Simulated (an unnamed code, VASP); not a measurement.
One calculation of MgTl4, two programs

```
CELL_PARAMETERS angstrom
5.63002 0.00000 0.00000
-2.81501 4.87574 0.00000
0.00000 0.00000 5.59221
ATOMIC_POSITIONS crystal
Mg 0.00000 0.00000 0.50000
Tl 0.50000 0.00000 0.50000
Tl 0.00000 0.50000 0.50000
Tl 0.50000 0.50000 0.50000
Tl 0.00000 0.00000 0.00000
```

Alike in both runs: task relaxation of cell and atoms; functional PBE; k mesh 6 × 6 × 4; occupations gaussian, width 0.1 eV; no spin polarisation.

```csv
,VASP,unnamed code
version,VASP 6.6.1,unnamed code
potentials or method,"VASP PAW PBE potentials, release 64 (Mg, Tl_d), cutoff 600 eV","scalar-relativistic, plane waves, PAW"
valence electrons in the cell,54,62
```

|  | VASP | unnamed code | unnamed code less VASP |
| --- | --- | --- | --- |
| gap on the k mesh at the Fermi level, each at its own relaxed structure (eV) | none | none | - |
| relaxed volume (Å³/atom) | 40.09 | 39.97 | -0.120 |
| relaxed length of the cell vector where the two differ most in proportion (Å) | 5.686 | 5.712 | +0.0258 |

A gap of «none» marks a metal or a gap that the smearing closes. VASP's potentials hold 54 valence electrons a cell and the unnamed code's 62, so a difference there can come from the potentials and not from the codes.

Spin-orbit coupling is off throughout. Noted on VASP's run: the volume moved by over 15 %.

How long it took:

|  | VASP | unnamed code |
| --- | --- | --- |
| wall time | not given | 31 s |
| run on | 1 core | 1 thread |
| processor | Intel Xeon 8259CL | AMD EPYC 7B13 (Zen 3) |
| launch command | `mpirun -np 1 vasp_std > vasp.out` | `dft run input.yaml --threads 1 --pin off --max-ram 2560MiB --backend cpu --events-out ev --progress --plain --runs-dir out` |

Each time is that of a single run on a host shared with other jobs, which can slow it. The unnamed code's time covers its whole relaxation, of 6 steps. The unnamed code was a development build.
